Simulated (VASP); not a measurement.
A run of VASP 6.6.1:

File POSCAR:

```
FePt
1.0
    2.7235000000      0.0000000000      0.0000000000
    0.0000000000      2.7235000000      0.0000000000
    0.0000000000      0.0000000000      3.7200000000
Pt Fe
1 1
Direct
    0.5000000000      0.5000000000      0.5000000000
    0.0000000000      0.0000000000      0.0000000000
```

The input INCAR.step1:

```
SYSTEM = FePt
ALGO = Normal
EDIFF = 1E-5
ENCUT = 760
GGA = PE
GGA_COMPAT = .False.
ISMEAR = -1
ISPIN = 2
LASPH = .True.
LCHARG = .False.
LMAXMIX = 4
LREAL = .False.
LWAVE = .True.
MAGMOM = 0 3
NBANDS = 28
NELM = 200
PREC = Accurate
SIGMA = 0.05
```

The input INCAR.step2:

```
SYSTEM = FePt
ALGO = Normal
EDIFF = 1E-6
ENCUT = 760
GGA_COMPAT = .False.
ISIF = 2
ISMEAR = -1
ISPIN = 2
ISTART = 1
LASPH = .True.
LCHARG = .True.
LELF = .True.
LMAXMIX = 4
LMIXTAU = .True.
LORBIT = 11
LREAL = .False.
LVHAR = .True.
LWAVE = .False.
MAGMOM = 0 3
METAGGA = R2SCAN
NBANDS = 28
NELM = 200
PREC = Accurate
SIGMA = 0.05
```

Contents of KPOINTS:

```
k-points
0
Gamma
  6 6 4
  0 0 0
```

Potentials or basis: VASP PAW PBE potentials, release 64 (Pt_sv_GW, Fe_sv).

The run is started by

```bash
$ cat potpaw_PBE.64/Pt_sv_GW/POTCAR potpaw_PBE.64/Fe_sv/POTCAR > POTCAR
$ cp INCAR.step1 INCAR
$ mpirun -np 1 vasp_std > vasp.out
$ cp INCAR.step2 INCAR
$ mpirun -np 1 vasp_std > vasp.out
```

Hardware: 1 thread of AMD EPYC 9R45 96-Core Processor (Zen 5), on a shared host.

Task: Estimate the wall time of this run.

Result: Wall time 2.1 min on 1 thread of AMD EPYC 9R45 96-Core Processor (Zen 5) (shared host), peak memory 0.2 GiB. Counts: k points 30.
